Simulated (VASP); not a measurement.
Write the native input for VASP 6.6.1 that does the following.

```yaml
Task: single point
Functional: PBE
Potentials_or_basis: VASP PAW PBE potentials, release 64 (Be, B)
Cutoff: 520 eV
k_mesh: 18 × 18 × 1
Occupations: gaussian, width 0.1 eV
Spin: no spin polarisation
Dipole_correction: yes
Further_INCAR_settings: ALGO = Normal; EDIFF = 1e-06; NBANDS = 11
```

The structure of BeB2 lies in POSCAR:

```
BeB2
1.0
    3.0411458019      0.0000000029      0.0000000000
   -1.5205729035      2.6337095196      0.0000000000
    0.0000000000      0.0000000000     24.9482296000
Be B
1 2
Direct
    0.0000000000      0.0000000000      0.3115775758
    0.3333333333      0.6666666667      0.2893919515
    0.6666666667      0.3333333333      0.2893919515
```

One way to write it, as run:

INCAR

```
PREC     = Accurate       # precision mode
ENCUT    = 520            # plane-wave cutoff, eV
EDIFF    = 1E-6           # SCF threshold, eV
ISMEAR   = 0              # smearing method
SIGMA    = 0.1            # smearing width, eV
LREAL    = False          # projectors in reciprocal space
LASPH    = True           # aspherical terms in the spheres
NELM     = 80             # most SCF steps
ALGO     = Normal         # electronic algorithm
ISIF     = 2              # what is computed and relaxed
LWAVE    = False          # write WAVECAR
LCHARG   = True           # write CHGCAR
LDIPOL   = True         
IDIPOL   = 3            
DIPOL    = 0.5 0.5 0.297
GGA      = PE             # functional
LELF     = True           # ELF
LVHAR    = True         
LVACPOTAV= True         
NBANDS   = 11             # bands
```

KPOINTS

```
Automatic mesh
0
Gamma
  18 18 1
```

Potentials or basis: VASP PAW PBE potentials, release 64 (Be, B).

Run with:

```console
$ cat potpaw_PBE.64/Be/POTCAR potpaw_PBE.64/B/POTCAR > POTCAR
$ mpirun -np 1 vasp_std > vasp.out
```

It gave:

- Largest force: 0.047 eV/Å
- Band gap on the k mesh: zero (band 4 reaches -2.38 eV, above the bottom of band 5 at -2.48 eV)

Run time: 47 s on 1 thread of Intel(R) Xeon(R) 6975P-C (Granite Rapids), on a shared host, peak memory 0.36 GiB.
